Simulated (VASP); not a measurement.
Set up this calculation in VASP 6.6.1, as the native input.

```yaml
Task: single point
Functional: PBE
Potentials_or_basis: VASP PAW PBE potentials, release 64 (Er_3, Al, As), 4f in core
Cutoff: 500 eV
k_mesh: 10 × 10 × 6
Occupations: gaussian, width 0.1 eV
Spin: no spin polarisation
Dipole_correction: no
Further_INCAR_settings: ALGO = Normal; EDIFF = 1e-06; NBANDS = 27
```

The structure of Er2AlAs3 lies in POSCAR:

```
Er2AlAs3
1.0
    3.9875319098      0.0000000000      0.0000000000
    0.0000000000      3.9875319098      0.0000000000
    0.0000000000      0.0000000000      8.0971222929
Er Al As
2 1 3
Direct
    0.0000000000      0.5000000000      0.6876726297
    0.5000000000      0.0000000000      0.3123273703
    0.0000000000      0.0000000000      0.0000000000
    0.5000000000      0.5000000000      0.0000000000
    0.0000000000      0.5000000000      0.3292023413
    0.5000000000      0.0000000000      0.6707976587
```

The cell was generated, and may not be a known phase.

These files were run (other wordings do the same):

INCAR

```
SYSTEM = Er2AlAs3
PREC     = Accurate       ! precision mode
ENCUT    = 500            ! plane-wave cutoff, eV
EDIFF    = 1E-6           ! SCF threshold, eV
ISMEAR   = 0              ! smearing method
SIGMA    = 0.1            ! smearing width, eV
LREAL    = .False.        ! projectors in reciprocal space
LASPH    = .True.         ! aspherical terms in the spheres
NELM     = 200            ! most SCF steps
ALGO     = Normal         ! electronic algorithm
ISIF     = 2              ! what is computed and relaxed
LWAVE    = .False.        ! write WAVECAR
LCHARG   = .False.        ! write CHGCAR
GGA      = PE             ! functional
NBANDS   = 27             ! bands
GGA_COMPAT= .False.      
LMAXMIX  = 6              ! l up to which the mixer works
```

KPOINTS

```
regular mesh
0
Gamma
  10 10 6
  0 0 0
```

Potentials or basis: VASP PAW PBE potentials, release 64 (Er_3, Al, As), 4f in core.

Run with:

```bash
$ cat potpaw_PBE.64/Er_3/POTCAR potpaw_PBE.64/Al/POTCAR potpaw_PBE.64/As/POTCAR > POTCAR
$ mpirun -np 1 vasp_std > vasp.out
```

Results of the run:

The pressure is 0.3 GPa, the largest force is 0.014 eV/Å and the band gap on the k mesh is zero (bands 18 and 19 overlap by 1.71 eV).

Caveat: spin-orbit coupling is left out, which moves the levels of the heavy elements; the 4f electrons are frozen in the core, so they carry no moment and show no levels.

It took 2.6 min on 1 thread of AMD EPYC 9R45 96-Core Processor (Zen 5), on a shared host, peak memory 0.37 GiB.
